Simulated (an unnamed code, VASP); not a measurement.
One calculation of Si, two programs

Contents of INCAR:

```
PREC = Accurate
ENCUT = 520
EDIFF = 1E-7
ISMEAR = 0
SIGMA = 0.05
LREAL = F
LASPH = T
NELM = 100
ALGO = Normal
ISIF = 2
LWAVE = F
LCHARG = T
GGA = PE
LELF = T
LVHAR = T
NBANDS = 16
```

Contents of KPOINTS:

```
Automatic mesh
0
Gamma
  8 8 6
```

POSCAR

```
Si
1.0
    0.0000000000     -2.7347607592     -2.7347607592
    0.0000000000      2.7347607592     -2.7347607592
    5.4695215184      0.0000000000      0.0000000000
Si
4
Direct
    0.5039640536      0.5145972412      0.0000000000
   -0.0039640536     -0.0145972412      0.5000000000
    1.0039640536      0.4854027588      0.2500000000
    0.4960359464      0.0145972412      0.7500000000
```

Input for the unnamed code:

```yaml
crystal:
  lattice:
    - [0.0, -2.7347607592, -2.7347607592]
    - [0.0, 2.7347607592, -2.7347607592]
    - [5.4695215184, 0.0, 0.0]
  atoms:
    - { symbol: Si, position: [0.5039640536, 0.5145972412, 0.0] }
    - { symbol: Si, position: [-0.0039640536, -0.0145972412, 0.5] }
    - { symbol: Si, position: [1.0039640536, 0.4854027588, 0.25] }
    - { symbol: Si, position: [0.4960359464, 0.0145972412, 0.75] }
basis:
  ecutwfc: 420
kpoints:
  mp_grid: { grid: [8, 8, 6] }
hamiltonian:
  xc: pbe
  pseudopotentials: { kind: paw, paw: { folder: soft_1 } }
scf:
  occupations: { method: gaussian, width: 0.05 }
output:
  forces: true
  stress: true
  eigenvalues: true
```

Change from the starting cell: mode 4 frozen in at -0.059 Å, equal normal strain along x, y and z +0.0000.

Alike in both runs: task single point; functional PBE; k mesh 8 × 8 × 6; occupations gaussian, width 0.05 eV; no spin polarisation.

|  | VASP | unnamed code |
| --- | --- | --- |
| version | VASP 6.6.1 | unnamed code |
| potentials or method | VASP PAW PBE potentials, release 64 (Si) | scalar-relativistic, plane waves, PAW |
| plane-wave cutoff (eV) | 520 | 420 |
| valence electrons in the cell | 16 | 16 |

The unnamed code gave:

| Property | Result |
| --- | --- |
| gap on the k mesh at the Fermi level (eV) | 0.62 |
| least direct gap on the mesh (eV) | 0.74 |
| pressure (GPa) | -0.1 |
| rms of the force components (eV/Å) | 0.077 |

Which values does VASP return?

gap on the k mesh at the Fermi level (eV): 0.63; least direct gap on the mesh (eV): 0.74; pressure (GPa): -0.2; rms of the force components (eV/Å): 0.077.

Atom by atom the forces differ by 0.001 eV/Å (rms over components).

Cost of the runs:

|  | unnamed code | VASP |
| --- | --- | --- |
| wall time | 18 s | not given |
| run on | 1 thread | 1 core |
| processor | Arm Neoverse N1 | AMD EPYC 9R45 (Zen 5) |
| launch command | `dft run input.yaml --threads 1 --pin off --max-ram 2048MiB --backend cpu --events-out ev --progress --plain --runs-dir out` | `mpirun -np 1 vasp_std > vasp.out` |

Each time is that of a single run on a shared host, so it is rough. A time includes anything else that the run computed. The unnamed code was a development build.
